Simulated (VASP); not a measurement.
Input of a VASP 6.6.1 run:

INCAR

```
PREC     = Accurate       # precision mode
ENCUT    = 500            # plane-wave cutoff, eV
EDIFF    = 1E-6           # SCF threshold, eV
ISMEAR   = 0              # smearing method
SIGMA    = 0.1            # smearing width, eV
LREAL    = F              # projectors in reciprocal space
LASPH    = T              # aspherical terms in the spheres
NELM     = 120            # most SCF steps
ALGO     = Normal         # electronic algorithm
ISIF     = 2              # what is computed and relaxed
LWAVE    = F              # write WAVECAR
LCHARG   = T              # write CHGCAR
GGA      = PE             # functional
LELF     = T              # ELF
LVHAR    = T            
NBANDS   = 20             # bands
GGA_COMPAT= F
```

File KPOINTS:

```
Automatic mesh
0
Gamma
  6 6 6
```

POSCAR

```
Na3H2
1.0
    1.6740748664      0.9665275748      7.7601861898
   -1.6740748664      0.9665275748      7.7601861898
    0.0000000000     -1.9330551495      7.7601861898
Na H
3 2
Direct
    0.0000000000      0.0000000000      0.0000000000
    0.2095000000      0.2095000000      0.2095000000
    0.7905000000      0.7905000000      0.7905000000
    0.4000000000      0.4000000000      0.4000000000
    0.6000000000      0.6000000000      0.6000000000
```

Potentials or basis: VASP PAW PBE potentials, release 64 (Na_pv, H).

Launch:

```sh
$ cat potpaw_PBE.64/Na_pv/POTCAR potpaw_PBE.64/H/POTCAR > POTCAR
$ mpirun -np 1 vasp_std > vasp.out
```

Predict the largest force.

1.435 eV/Å.

What does it give for the pressure?

5.2 GPa.

Estimate the band gap on the k mesh.

zero (an odd number of electrons rules out a gap without spin polarisation).

Forces on the atoms (eV/Å):
```
Na   0.000  0.000  0.000
Na   0.000  0.000  1.435
Na   0.000  0.000 -1.435
H    0.000  0.000 -0.413
H    0.000  0.000  0.413
```

Caveat: the k points lie up to 0.36 Å⁻¹ apart, too coarse for converged energies and pressures of a metal; forces of over 1 eV/Å act on the atoms, so gaps and moduli don't describe the material at rest.

Run time: the PBE single point behind this (5 atoms in its input) needed 2.7 min of wall time on one MPI rank of Intel Xeon 8481C. The host was shared, so the time is rough.
